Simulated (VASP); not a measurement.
**CsCl: single point with PBEsol**

Crystal: CsCl.

```
Cs Cl
1.0
    -0.76067    3.17382    3.17382
     3.17382   -0.76067    3.17382
     3.17382    3.17382   -0.76067
Cs Cl
1 1
Direct
  0.00000 0.00000 0.00000
  0.50000 0.50000 0.50000
```

This cell differs from its parent crystal: ratio of the length along [111] to the lengths across it x 0.71, volume and fractional coordinates fixed.

```
Program                : VASP 6.6.1
Task                   : single point
Functional             : PBEsol
Potentials or basis    : VASP PAW PBE potentials, release 64 (Cs_sv, Cl)
Cutoff                 : 500 eV
k mesh                 : 6 × 6 × 6
Occupations            : gaussian, width 0.05 eV
Spin                   : no spin polarisation
Dipole correction      : no
Further INCAR settings : ALGO = Normal; EDIFF = 1e-06; NBANDS = 15
```

```yaml
Pressure: -1.4 GPa
Band_gap_on_the_k_mesh: 4.39 eV, direct
```

Stress tensor (GPa, compression positive):
```
-1.43  0.42  0.42
 0.42 -1.43  0.42
 0.42  0.42 -1.43
```

Levels at points of the mesh, in eV from the valence-band top:
```csv
k point,band 5,band 6,band 7,band 8,band 9,band 10,band 11,band 12
"(0.00, 0.00, 0.00)",-6.06,-0.11,-0.11,0.00,4.39,5.85,5.85,8.16
"(0.50, 0.00, 0.00)",-6.01,-0.83,-0.43,-0.15,6.31,6.91,7.38,9.16
"(0.50, 0.50, 0.00)",-6.07,-0.32,-0.25,-0.06,5.28,6.37,8.09,8.28
"(0.50, 0.50, 0.50)",-6.24,-0.75,-0.72,-0.72,6.83,7.97,8.59,8.59
```

Run time: 65 s on 1 thread of AMD EPYC 7R13, with other jobs on the host, peak memory 0.19 GiB.

Caveat: the PAW data sets were made with another functional, which shifts forces and pressure a little; spin-orbit coupling is left out, which moves the levels of the heavy elements.
